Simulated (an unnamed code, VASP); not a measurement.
## CuO in VASP and in the unnamed code

```
Cu O
1.0
     2.87950    0.00000    0.00000
     0.03907    2.87928    0.00000
     0.01750    0.01724    5.17634
Cu O
2 2
Direct
  0.00000 0.50000 0.00000
  0.50000 0.00000 0.50000
  0.99842 0.00167 0.74989
  0.00158 0.99833 0.25011
```

Alike in both runs: task single point; functional LDA; k mesh 9 × 9 × 5; occupations fermi-dirac, width 0.05 eV; no spin polarisation.

```csv
,VASP,unnamed code
version,VASP 6.6.1,unnamed code
potentials or method,"VASP PAW LDA potentials, release 64 (Cu, O), cutoff 520 eV","all-electron LAPW, scalar-relativistic"
```

VASP gave:

```
gap on the k mesh at the Fermi level (eV)                     : none
pressure (GPa)                                                : -7.6
traceless stress, the component that is largest in VASP (GPa) : -3.64
rms of the force components (eV/Å)                            : 0.006
```

Q: Estimate the unnamed code's values.

A: gap on the k mesh at the Fermi level (eV): none; pressure (GPa): -8.3; traceless stress, the component that is largest in VASP (GPa): -3.91; rms of the force components (eV/Å): 0.006.

LDA's correlation is that of Perdew and Zunger in VASP and of Perdew and Wang (1992) in the unnamed code. Atom by atom the forces differ by 0.001 eV/Å (rms over components). A gap of «none» marks a metal or a gap that the smearing closes. The unnamed code ran all-electron here, and VASP with PAW potentials.

How long it took:

|  | VASP | unnamed code |
| --- | --- | --- |
| wall time | not given | 74 s |
| run on | 1 core | 2 threads |
| processor | Intel Xeon Platinum 8559C (Emerald Rapids) | Arm Neoverse V1 |
| launch command | `mpirun -np 1 vasp_std > vasp.out` | `dft run input.yaml --threads 2 --pin off --max-ram 8192MiB --backend cpu --events-out ev --progress --plain --runs-dir out` |

Each time is that of a single run on a host shared with other jobs, which can slow it. A time includes anything else that the run computed. The unnamed code was a development build.
